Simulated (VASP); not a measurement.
# PbS (Fm-3m) in VASP: relaxation of cell and atoms with r2SCAN+rVV10

Aim: the relaxation of cell and atoms of PbS with r2SCAN+rVV10.

All numbers are computed with VASP 6.6.1; they aren't measurements. Logs are shortened: lines on timing, memory, paths and dates and some standing lists are left out, and cuts for length are marked.

### 1 The cell of the first run

It takes space group Fm-3m (No. 225, cubic). Conventional cell: a = 5.931 Å, b = 5.931 Å, c = 5.931 Å, α = 90.00°, β = 90.00°, γ = 90.00°. Pb (site symmetry m-3m) has 6 S at 2.97 Å within 3.9 Å. Within 3.9 Å of S (site symmetry m-3m) lie 6 Pb at 2.97 Å.

### 2 Relaxation of cell and atoms, r2SCAN+rVV10

Input file POSCAR:

```
PbS
1.0
    0.0000000000      2.9657500000      2.9657500000
    2.9657500000      0.0000000000      2.9657500000
    2.9657500000      2.9657500000      0.0000000000
Pb S
1 1
Direct
    0.0000000000      0.0000000000      0.0000000000
    0.5000000000      0.5000000000      0.5000000000
```

Input file INCAR.step1:

```
SYSTEM = PbS
ALGO     = Normal         ! electronic algorithm
EDIFF    = 1E-5           ! SCF threshold, eV
EDIFFG   = -0.005         ! ionic threshold
ENCUT    = 550            ! plane-wave cutoff, eV
GGA      = PE             ! functional
GGA_COMPAT= .False.      
IBRION   = 2              ! ionic algorithm
ISIF     = 3              ! what is computed and relaxed
ISMEAR   = -1             ! smearing method
LASPH    = .True.         ! aspherical terms in the spheres
LCHARG   = .False.        ! write CHGCAR
LREAL    = .False.        ! projectors in reciprocal space
LWAVE    = .True.         ! write WAVECAR
NELM     = 120            ! most SCF steps
NELMIN   = 4            
NSW      = 100            ! ionic steps
PREC     = Accurate       ! precision mode
SIGMA    = 0.02           ! smearing width, eV
```

Input file INCAR.step2:

```
SYSTEM = PbS
ALGO     = Normal         ! electronic algorithm
BPARAM   = 11.95        
CPARAM   = 0.0093       
EDIFF    = 1E-7           ! SCF threshold, eV
EDIFFG   = -0.01          ! ionic threshold
ENCUT    = 550            ! plane-wave cutoff, eV
GGA_COMPAT= .False.      
IBRION   = 2              ! ionic algorithm
ISIF     = 3              ! what is computed and relaxed
ISMEAR   = -1             ! smearing method
ISTART   = 1            
IVDW_NL  = 2            
LASPH    = .True.         ! aspherical terms in the spheres
LCHARG   = .False.        ! write CHGCAR
LMIXTAU  = .True.       
LREAL    = .False.        ! projectors in reciprocal space
LUSE_VDW = .True.       
LWAVE    = .False.        ! write WAVECAR
METAGGA  = R2SCAN         ! meta-GGA
NELM     = 120            ! most SCF steps
NELMIN   = 4            
NSW      = 80             ! ionic steps
PREC     = Accurate       ! precision mode
SIGMA    = 0.02           ! smearing width, eV
```

Input file KPOINTS:

```
k-points
0
Gamma
  6 6 6
  0 0 0
```

Potentials or basis: VASP PAW PBE potentials, release 64 (Pb_d, S).

On the command line:

```sh
cat potpaw_PBE.64/Pb_d/POTCAR potpaw_PBE.64/S/POTCAR > POTCAR
cp INCAR.step1 INCAR
mpirun -np 1 vasp_std > vasp.out
cp INCAR.step2 INCAR
mpirun -np 1 vasp_std > vasp.out
```

OUTCAR:

```text
SYSTEM = PbS
   BPARAM = 11.95
   EDIFF = 1E-7
   EDIFFG = -0.01
   ENCUT = 550
   IBRION = 2
   ISIF = 3
   ISMEAR = -1
   ISTART = 1
   IVDW_NL = 2
   LASPH = .True.
   LREAL = .False.
   METAGGA = R2SCAN
   NELM = 120
   NELMIN = 4
   NSW = 80
   PREC = Accurate

 ion  position               nearest neighbor table
   1  0.000  0.000  0.000-   2 2.97   2 2.97   2 2.97   2 2.97   2 2.97   2 2.97
   2  0.500  0.500  0.500-   1 2.97   1 2.97   1 2.97   1 2.97   1 2.97   1 2.97

  LATTYP: Found a face centered cubic cell.
 ALAT       =     5.9315000000

  Lattice vectors:

 A1 = (   0.0000000000,   2.9657500000,   2.9657500000)
 A2 = (   2.9657500000,   0.0000000000,   2.9657500000)
 A3 = (   2.9657500000,   2.9657500000,   0.0000000000)

Analysis of symmetry for initial positions (statically):
=====================================================================
 Subroutine PRICEL returns:
 Original cell was already a primitive cell.

 Routine SETGRP: Setting up the symmetry group for a
 face centered cubic supercell.

 Subroutine GETGRP returns: Found 48 space group operations
 (whereof 48 operations were pure point group operations)
 out of a pool of 48 trial point group operations.

The static configuration has the point symmetry O_h .

Analysis of symmetry for dynamics (positions and initial velocities):
=====================================================================
 Subroutine PRICEL returns:
 Original cell was already a primitive cell.

 Routine SETGRP: Setting up the symmetry group for a
 face centered cubic supercell.

 Subroutine GETGRP returns: Found 48 space group operations
 (whereof 48 operations were pure point group operations)
 out of a pool of 48 trial point group operations.

The dynamic configuration has the point symmetry O_h .

 Subroutine INISYM returns: Found 48 space group operations
 (whereof 48 operations are pure point group operations),
 and found     1 'primitive' translations

----------------------------------------------------------------------------------------

                                     Primitive cell

  volume of cell :      52.1715

  direct lattice vectors                    reciprocal lattice vectors
     0.000000000  2.965750000  2.965750000    -0.168591419  0.168591419  0.168591419
     2.965750000  0.000000000  2.965750000     0.168591419 -0.168591419  0.168591419
[... 70 lines left out ...]
   ISPIN  =      1    spin polarized calculation?
   LNONCOLLINEAR =      F non collinear calculations
   LSORBIT =      F    spin-orbit coupling
   LASPH  =      T    aspherical Exc in radial PAW
   ENCUT  =  550.0 eV  40.42 Ry    6.36 a.u.   8.02  8.02  8.02*2*pi/ulx,y,z
   NELM   =    120;   NELMIN=  4; NELMDL=  0     # of ELM steps
   EDIFF  = 0.1E-06   stopping-criterion for ELM
   LREAL  =      F    real-space projection
   EDIFFG = -.1E-01   stopping-criterion for IOM
   NSW    =     80    number of steps for IOM
   IBRION =      2    ionic relax: 0-MD 1-quasi-New 2-CG
   NFREE  =      1    steps in history (QN), initial steepest desc. (CG)
   ISIF   =      3    stress and relaxation
   ISYM   =      2    0-nonsym 1-usesym 2-fastsym
   POTIM  = 0.5000    time-step for ionic-motion
   TEBEG  =    0.0;   TEEND  =   0.0 temperature during run
   PSTRESS=    0.0 pullay stress
   NELECT =      20.0000    total number of electrons
   NUPDOWN=      -1.0000    fix difference up-down
   EMIN   =  10.00;   EMAX   =-10.00  energy-range for DOS
   EFERMI =   0.00;   METHOD = LEGACY
   ISMEAR =    -1;   SIGMA  =   0.02  broadening in eV -4-tet -1-fermi 0-gaus
   EFERMI_NEDOS =   21; number of points for ismear=-14 and -15
   IALGO  =     38    algorithm
   IMIX   =      4    mixing-type and parameters
     AMIX     =   0.40;   BMIX     =  1.00
     AMIX_MAG =   1.60;   BMIX_MAG =  1.00
  volume/ion in A,a.u.               =      26.09       176.04
  Fermi-wavevector in a.u.,A,eV,Ry     =   1.189251  2.247359 19.242973  1.414319
  Thomas-Fermi vector in A             =   2.325363
   LORBIT       =      0    0 simple, 1 ext, 2 COOP (PROOUT), +10 PAW based schemes
   METAGGA = R2SCAN    functional components
   LHFCALC =     F    Hartree Fock is set to
   AEXX    =    0.0000 exact exchange contribution
   IVDW_NL    =     2    kernel type
   BPARAM     =11.9500
   IVDW    =     0    specifies the selected vdW correction
   LEPSILON=     F    determine dielectric tensor
   LRPA    =     F    only Hartree local field effects (RPA)
 conjugate gradient relaxation of ions
 non-spin polarized calculation
  energy-cutoff  :      550.00
  volume of cell :       52.17
 maximum number of plane-waves:      1544
   NGX = 17   NGY = 17   NGZ = 17

--------------------------------------- Ionic step        1  -------------------------------------------

 number of electron      19.9999998 magnetization

 Free energy of the ion-electron system (eV)
  ---------------------------------------------------
  ext. energy  EPLUGINS =         0.00000000
  ---------------------------------------------------
  free energy    TOTEN  =       -65.10718847 eV

  energy without entropy =      -65.10718846  energy(sigma->0) =      -65.10718847

------------------------ aborting loop because EDIFF is reached ----------------------------------------

  FORCE on cell =-STRESS in cart. coord.  units (eV):
  Direction    XX          YY          ZZ          XY          YZ          ZX
  --------------------------------------------------------------------------------------
  -------------------------------------------------------------------------------------
  Total        0.1392093      0.1392093      0.1392093     -0.0000000      0.0000000     -0.0000000
  in kB        4.2750886      4.2750886      4.2750886     -0.0000000      0.0000000     -0.0000000
  external PRESSURE =       4.2750886 kB  Pullay stress =       0.0000000 kB
[... 59 lines left out ...]
--------------------------------------- Ionic step        3  -------------------------------------------

 number of electron      19.9999999 magnetization

 Free energy of the ion-electron system (eV)
  ---------------------------------------------------
  ext. energy  EPLUGINS =         0.00000000
  ---------------------------------------------------
  free energy    TOTEN  =       -65.10765967 eV

  energy without entropy =      -65.10765967  energy(sigma->0) =      -65.10765967

 E-fermi :   5.8980     XC(G=0): -10.2746

 val. band max:        5.5964528653   @ k =   0.5000   0.0000   0.0000
 cond. band min:       6.1993440461   @ k =   0.5000   0.0000   0.0000
 fundamental gap:      0.6028911808
 Fermi energy:         5.8979909880

 k-point     1 :       0.0000    0.0000    0.0000
  band No.  band energies     occupation
      1     -11.8107      2.00000
      2     -11.8107      2.00000
      3     -11.8107      2.00000
      4     -11.7954      2.00000
      5     -11.7954      2.00000
      6      -8.5640      2.00000
      7      -0.5151      2.00000
      8       3.2953      2.00000
      9       3.2953      2.00000
     10       3.2953      2.00000
     11      11.1273      0.00000
     12      11.1273      0.00000
     13      11.1273      0.00000
     14      12.7088      0.00000
[... 282 lines left out ...]
  FREE ENERGIE OF THE ION-ELECTRON SYSTEM (eV)
  ---------------------------------------------------
  free  energy   TOTEN  =       -65.1076596738 eV

  energy  without entropy=      -65.1076596670  energy(sigma->0) =      -65.10765967

 reached required accuracy - stopping structural energy minimisation
```

Wall time 6.6 min (1 thread of Intel Xeon 8481C, shared host); peak memory 0.32 GiB.

What came out:

* Free energy: -65.1077 eV
* Relaxed volume: 26.26 Å³/atom
* Relaxed cell: a = 4.204 Å, b = 4.204 Å, c = 4.204 Å, α = 60.00°, β = 60.00°, γ = 60.00°
* Space group after relaxing (to 0.1 Å): Fm-3m (No. 225)
* Energy gained by relaxing: 0.2 meV/atom
* Ionic steps: 3
* Pressure after relaxing: 0.0 GPa
* Band gap on the k mesh: 0.60 eV

Step by step:
```
step  energy change (eV)  largest force (eV/Å)  pressure (GPa)  volume (Å³)
   1              0.0000                0.0000            0.43        52.17
   2             -0.0004                0.0000           -0.19        52.70
   3             -0.0005                0.0000            0.01        52.53
```

Final structure:
```
CELL_PARAMETERS angstrom
0.00000 2.97252 2.97252
2.97252 0.00000 2.97252
2.97252 2.97252 0.00000
ATOMIC_POSITIONS crystal
Pb 0.00000 0.00000 0.00000
S 0.50000 0.50000 0.50000
```

Levels at points of the mesh, in eV from the valence-band top:
```csv
k point,band 6,band 7,band 8,band 9,band 10,band 11,band 12,band 13,band 14
"(0.00, 0.00, 0.00)",-14.16,-6.11,-2.30,-2.30,-2.30,5.53,5.53,5.53,7.11
"(0.50, 0.00, 0.00)",-12.92,-9.07,-1.90,-1.90,0.00,0.60,2.18,2.18,9.08
"(0.50, 0.50, 0.00)",-12.46,-7.34,-5.35,-3.58,-3.58,4.11,5.96,6.06,6.06
```

Caveat: the PAW data sets were made with another functional, which shifts forces and pressure a little; spin-orbit coupling is left out, which moves the levels of the heavy elements.
